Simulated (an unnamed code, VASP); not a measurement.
GaSb in VASP and in the unnamed code

File INCAR:

```
SYSTEM = GaSb
PREC = Accurate
ENCUT = 520
EDIFF = 1E-8
ISMEAR = -1
SIGMA = 0.08
LREAL = .FALSE.
LASPH = .TRUE.
NELM = 150
ALGO = Normal
ISIF = 2
LWAVE = .FALSE.
LCHARG = .FALSE.
LNONCOLLINEAR = .TRUE.
MAGMOM = 0 0 0 0 0 0
LORBIT = 11
LSORBIT = .TRUE.
GGA_COMPAT = .FALSE.
LORBMOM = .TRUE.
GGA = PE
LEFG = .TRUE.
NBANDS = 30
```

KPOINTS

```
Automatic mesh
0
G
  12 12 12
  0 0 0
```

File POSCAR:

```
GaSb
1.0
    0.0000000000      3.0590000000      3.0590000000
    3.0590000000      0.0000000000      3.0590000000
    3.0590000000      3.0590000000      0.0000000000
Ga Sb
1 1
Direct
    0.0000000000      0.0000000000      0.0000000000
    0.7500000000      0.7500000000      0.7500000000
```

Input for the unnamed code:

```yaml
crystal:
  lattice:
    - [0.0, 3.059, 3.059]
    - [3.059, 0.0, 3.059]
    - [3.059, 3.059, 0.0]
  atoms:
    - { symbol: Ga, position: [0.0, 0.0, 0.0] }
    - { symbol: Sb, position: [0.75, 0.75, 0.75] }
kpoints:
  mp_grid: { grid: [12, 12, 12] }
  band_path:
    path:
      - [0.0, 0.0, 0.0]
      - [-0.5, -0.5, 0.0]
      - [-0.375, -0.375, 0.25]
      - [-0.375, 0.0, 0.375]
      - [0.0, 0.0, 0.0]
      - [0.0, 0.0, 0.5]
      - [-0.5, -0.25, 0.25]
      - [-0.5, -0.5, 0.0]
    npoints: 5
scf:
  occupations: { method: fermi_dirac, width: 0.08 }
hamiltonian:
  xc: pbe
  pseudopotentials: { kind: paw_fr }
output:
  forces: true
  stress: true
  eigenvalues: true
  efg: { contact_densities: true }
magnetization:
  noncollinear: true
  spin_orbit: true
```

Alike in both runs: task electric field gradients; functional PBE; k mesh 12 × 12 × 12; occupations fermi-dirac, width 0.08 eV; non-collinear spin, spin-orbit coupling.

|  | VASP | unnamed code |
| --- | --- | --- |
| version | VASP 6.6.1 | unnamed code |
| potentials or method | VASP PAW PBE potentials, release 64 (Ga_d, Sb) | PAW with the unnamed code's default frozen-core files, fully relativistic files with spin-orbit coupling |
| plane-wave cutoff (eV) | 520 | 420 |
| valence electrons in the cell | 18 | 28 |

|  | VASP | unnamed code | unnamed code less VASP |
| --- | --- | --- | --- |
| pressure (GPa) | 2.5 | 2.4 | -0.11 |

VASP's potentials hold 18 valence electrons a cell and the unnamed code's 28, so a difference there can come from the potentials and not from the codes.

Run times:

- unnamed code: 66 s of wall time on 1 thread of an Arm Neoverse V1, started by `dft run input.yaml --threads 1 --pin off --max-ram 2048MiB --backend cpu --events-out ev --progress --plain --runs-dir out`.

Each time is that of a single run on a shared host, so it is rough. A time includes anything else that the run computed. The unnamed code was a development build. These times show the scale of the cost.
